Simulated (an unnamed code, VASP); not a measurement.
**Two plane-wave programs on SiNi2**

The input INCAR:

```
SYSTEM = SiNi2
PREC = Accurate
ENCUT = 520
EDIFF = 1E-6
ISMEAR = 0
SIGMA = 0.014
LREAL = .FALSE.
LASPH = .TRUE.
NELM = 150
ALGO = Normal
ISIF = 2
LWAVE = .FALSE.
LCHARG = .FALSE.
ISPIN = 2
MAGMOM = 1 1 1 1 1 1 1 1 0 0 0 0
LORBIT = 11
LMAXMIX = 4
GGA = PE
NBANDS = 64
KPAR = 2
```

File KPOINTS:

```
Automatic mesh
0
G
  6 7 4
  0 0 0
```

POSCAR

```
SiNi2
1.0
    4.9900000000      0.0000000000      0.0000000000
    0.0000000000      3.7200000000      0.0000000000
    0.0000000000      0.0000000000      7.0300000000
Ni Si
8 4
Direct
    0.3250000000      0.7500000000      0.9370000000
    0.6750000000      0.2500000000      0.0630000000
    0.1750000000      0.2500000000      0.4370000000
    0.8250000000      0.7500000000      0.5630000000
    0.4580000000      0.7500000000      0.2970000000
    0.5420000000      0.2500000000      0.7030000000
    0.0420000000      0.2500000000      0.7970000000
    0.9580000000      0.7500000000      0.2030000000
    0.7860000000      0.7500000000      0.8860000000
    0.2140000000      0.2500000000      0.1140000000
    0.7140000000      0.2500000000      0.3860000000
    0.2860000000      0.7500000000      0.6140000000
```

File input.yaml:

```yaml
crystal:
  lattice:
    - [4.99, 0.0, 0.0]
    - [0.0, 3.72, 0.0]
    - [0.0, 0.0, 7.03]
  atoms:
    - { symbol: Ni, position: [0.325, 0.75, 0.937], spin: 1.0 }
    - { symbol: Ni, position: [0.675, 0.25, 0.063], spin: 1.0 }
    - { symbol: Ni, position: [0.175, 0.25, 0.437], spin: 1.0 }
    - { symbol: Ni, position: [0.825, 0.75, 0.563], spin: 1.0 }
    - { symbol: Ni, position: [0.458, 0.75, 0.297], spin: 1.0 }
    - { symbol: Ni, position: [0.542, 0.25, 0.703], spin: 1.0 }
    - { symbol: Ni, position: [0.042, 0.25, 0.797], spin: 1.0 }
    - { symbol: Ni, position: [0.958, 0.75, 0.203], spin: 1.0 }
    - { symbol: Si, position: [0.786, 0.75, 0.886] }
    - { symbol: Si, position: [0.214, 0.25, 0.114] }
    - { symbol: Si, position: [0.714, 0.25, 0.386] }
    - { symbol: Si, position: [0.286, 0.75, 0.614] }
hamiltonian:
  xc: pbe
  pseudopotentials: { kind: paw }
magnetization:
  spin_polarized: true
kpoints:
  mp_grid: { grid: [6, 7, 4] }
scf:
  occupations: { method: gaussian, width: 0.014 }
output:
  forces: true
  stress: true
  eigenvalues: true
```

Alike in both runs: task single point; functional PBE; k mesh 6 × 7 × 4; occupations gaussian, width 0.014 eV; collinear spin.

|  | VASP | unnamed code |
| --- | --- | --- |
| version | VASP 6.6.1 | unnamed code |
| potentials or method | VASP PAW PBE potentials, release 64 (Ni, Si) | unnamed-code PAW |
| plane-wave cutoff (eV) | 520 | 420 |
| valence electrons in the cell | 96 | 160 |

VASP gave:

| Item | Value |
| --- | --- |
| gap on the k mesh at the Fermi level (eV) | none |
| pressure (GPa) | 3.4 |
| traceless stress, the component that is largest in VASP (GPa) | -0.60 |
| rms of the force components (eV/Å) | 0.144 |
| net moment per atom (μB) | 0.01 |

Q: Which values does the unnamed code return?

A: gap on the k mesh at the Fermi level (eV): none; pressure (GPa): 3.4; traceless stress, the component that is largest in VASP (GPa): -0.54; rms of the force components (eV/Å): 0.144; net moment per atom (μB): 0.01.

Atom by atom the forces differ by 0.005 eV/Å (rms over components). A gap of «none» marks a metal or a gap that the smearing closes. With one functional, cell and mesh, what is left measures potentials, basis and numerics. VASP's potentials hold 96 valence electrons a cell and the unnamed code's 160, so a difference there can come from the potentials and not from the codes.

Time and hardware:

- unnamed code: 45 s of wall time on 4 threads of an Arm Neoverse V1, started by `dft run input.yaml --threads 4 --pin off --max-ram 11264MiB --backend cpu --events-out ev --progress --plain --runs-dir out`.

Each time is that of a single run on a shared host, so it is rough. A time includes anything else that the run computed. The unnamed code was a development build. These times show the scale of the cost.
